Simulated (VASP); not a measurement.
Write the native input for VASP 6.6.1 that does the following.

```
Task                   : single point
Functional             : PBE
Potentials or basis    : VASP PAW PBE potentials, release 64 (W_sv, Co)
Cutoff                 : 520 eV
k mesh                 : 12 × 12 × 12
Occupations            : gaussian, width 0.1 eV
Spin                   : no spin polarisation
Dipole correction      : no
Further INCAR settings : ALGO = Fast; EDIFF = 1e-06; NBANDS = 34
```

The structure of CoW3 lies in POSCAR:

```
CoW3
1.0
    0.0000000000      3.1063930068      3.1063930068
    3.1063930068      0.0000000000      3.1063930068
    3.1063930068      3.1063930068      0.0000000000
W Co
3 1
Direct
    0.2500000000      0.2500000000      0.2500000000
    0.7500000000      0.7500000000      0.7500000000
    0.5000000000      0.5000000000      0.5000000000
    0.0000000000      0.0000000000      0.0000000000
```

These files were run (other wordings do the same):

INCAR

```
SYSTEM = CoW3
ALGO = Fast
EDIFF = 1E-6
ENCUT = 520
GGA = PE
ISIF = 2
ISMEAR = 0
LASPH = .TRUE.
LCHARG = .FALSE.
LREAL = .FALSE.
LWAVE = .FALSE.
NBANDS = 34
NELM = 80
PREC = Accurate
SIGMA = 0.1
```

KPOINTS

```
k-points
0
G
  12 12 12
  0 0 0
```

Potentials or basis: VASP PAW PBE potentials, release 64 (W_sv, Co).

Command:

```sh
$ cat potpaw_PBE.64/W_sv/POTCAR potpaw_PBE.64/Co/POTCAR > POTCAR
$ mpirun -np 1 vasp_std > vasp.out
```

It gave:

```yaml
Pressure: -1.5 GPa
Band_gap_on_the_k_mesh: zero (an odd number of electrons rules out a gap without spin polarisation)
```

Caveat: spin-orbit coupling is left out, which moves the levels of the heavy elements; the run has no spin polarisation.

It took 2.9 min on 1 thread of AMD EPYC 9R45 96-Core Processor (Zen 5), with other jobs on the host, peak memory 0.26 GiB.
